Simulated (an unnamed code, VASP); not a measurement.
**Two plane-wave programs on Pt**

POSCAR

```
Pt
1.0
   -1.5842200000      1.5842200000      1.5842200000
    1.5842200000     -1.5842200000      1.5842200000
    1.5842200000      1.5842200000     -1.5842200000
Pt
1
Direct
    0.0000000000      0.0000000000      0.0000000000
```

File INCAR.step1:

```
SYSTEM = Pt
PREC     = Accurate       ! precision mode
ENCUT    = 520            ! plane-wave cutoff, eV
ISMEAR   = 0              ! smearing method
SIGMA    = 0.1            ! smearing width, eV
LREAL    = .FALSE.        ! projectors in reciprocal space
LASPH    = .TRUE.         ! aspherical terms in the spheres
NELM     = 100            ! most SCF steps
NBANDS   = 11             ! bands
GGA      = PE             ! functional
ALGO     = Normal         ! electronic algorithm
EDIFF    = 1E-4           ! SCF threshold, eV
LWAVE    = .TRUE.         ! write WAVECAR
LCHARG   = .FALSE.        ! write CHGCAR
```

The input INCAR.step2:

```
SYSTEM = Pt
PREC     = Accurate       ! precision mode
ENCUT    = 520            ! plane-wave cutoff, eV
EDIFF    = 1E-6           ! SCF threshold, eV
ISMEAR   = 0              ! smearing method
SIGMA    = 0.1            ! smearing width, eV
LREAL    = .FALSE.        ! projectors in reciprocal space
LASPH    = .TRUE.         ! aspherical terms in the spheres
NELM     = 100            ! most SCF steps
ALGO     = Normal         ! electronic algorithm
ISIF     = 2              ! what is computed and relaxed
LWAVE    = .FALSE.        ! write WAVECAR
LCHARG   = .FALSE.        ! write CHGCAR
METAGGA  = R2SCAN         ! meta-GGA
LMIXTAU  = .TRUE.       
NBANDS   = 11             ! bands
ISTART   = 1
```

The input KPOINTS:

```
regular mesh
0
G
  8 8 8
  0 0 0
```

Input for the unnamed code:

```yaml
crystal:
  lattice:
    - [-1.58422, 1.58422, 1.58422]
    - [1.58422, -1.58422, 1.58422]
    - [1.58422, 1.58422, -1.58422]
  atoms:
    - { symbol: Pt, position: [0.0, 0.0, 0.0] }
basis:
  ecutwfc: 500
kpoints:
  mp_grid: { grid: [8, 8, 8] }
hamiltonian:
  xc: r2scan
scf:
  occupations: { method: gaussian, width: 0.1 }
  lower_state_search: "off"
output:
  forces: true
  stress: true
  eigenvalues: true
```

Alike in both runs: task single point; functional r2SCAN; k mesh 8 × 8 × 8; occupations gaussian, width 0.1 eV; no spin polarisation.

|  | VASP | unnamed code |
| --- | --- | --- |
| version | VASP 6.6.1 | unnamed code |
| potentials or method | VASP PAW PBE potentials, release 64 (Pt) | scalar-relativistic, plane waves, PAW |
| plane-wave cutoff (eV) | 520 | 500 |
| valence electrons in the cell | 10 | 18 |

The unnamed code gave:

```
gap on the k mesh at the Fermi level (eV) : none
pressure (GPa)                            : -5.1
```

**Question.** Estimate VASP's values.

**Answer.** gap on the k mesh at the Fermi level (eV): none; pressure (GPa): -4.5.

VASP's potentials were made for PBE, not for r2SCAN. A gap of «none» marks a metal or a gap that the smearing closes. VASP's potentials hold 10 valence electrons a cell and the unnamed code's 18, so a difference there can come from the potentials and not from the codes.

Spin-orbit coupling is off throughout.
